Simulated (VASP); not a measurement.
Input of a VASP 6.6.1 run:

File INCAR:

```
SYSTEM = B3C2
  ALGO = Normal
  EDIFF = 1E-6
  ENCUT = 600
  GGA = PE
  GGA_COMPAT = .False.
  ISIF = 2
  ISMEAR = 0
  LASPH = .True.
  LCHARG = .False.
  LREAL = .False.
  LWAVE = .False.
  NBANDS = 38
  NELM = 120
  PREC = Accurate
  SIGMA = 0.1
```

File KPOINTS:

```
k-points
0
Gamma
  6 6 6
  0 0 0
```

POSCAR

```
B3C2
1.0
    2.8716575634      1.6579522673      3.9124262499
   -2.8716575634      1.6579522673      3.9124262499
    0.0000000000     -3.3159045345      3.9124262499
B C
9 6
Direct
    0.0127802330      0.3209578819      0.0127802330
    0.3209578819      0.0127802330      0.0127802330
    0.0127802330      0.0127802330      0.3209578819
    0.6752682699      0.2001179898      0.2001179898
    0.2001179898      0.2001179898      0.6752682699
    0.7970971366      0.2717769163      0.7970971366
    0.2717769163      0.7970971366      0.7970971366
    0.7970971366      0.7970971366      0.2717769163
    0.2001179898      0.6752682699      0.2001179898
    0.0462403449      0.5976494898      0.0462403449
    0.5976494898      0.0462403449      0.0462403449
    0.0462403449      0.0462403449      0.5976494898
    0.5075719852      0.5075719852      0.5075719852
    0.3955465578      0.3955465578      0.3955465578
    0.6187574903      0.6187574903      0.6187574903
```

Potentials or basis: VASP PAW PBE potentials, release 64 (B, C).

The run is started by

```console
$ cat potpaw_PBE.64/B/POTCAR potpaw_PBE.64/C/POTCAR > POTCAR
$ mpirun -np 1 vasp_std > vasp.out
```

Estimate the band gap on the k mesh.

zero (an odd number of electrons rules out a gap without spin polarisation).

Estimate the pressure.

0.0 GPa.

What does it give for the largest force?

0.045 eV/Å.

Stress tensor (GPa, compression positive):
```
-0.10  0.00  0.00
 0.00 -0.10  0.00
 0.00  0.00  0.13
```

Caveat: an odd number of electrons without spin polarisation forces a metal; a magnetic or distorted state may lie lower.

Timing: the PBE single point behind this (15 atoms in its input) needed 2.9 min of wall time on one MPI rank of Intel Xeon (Emerald Rapids). The host was shared with other jobs.
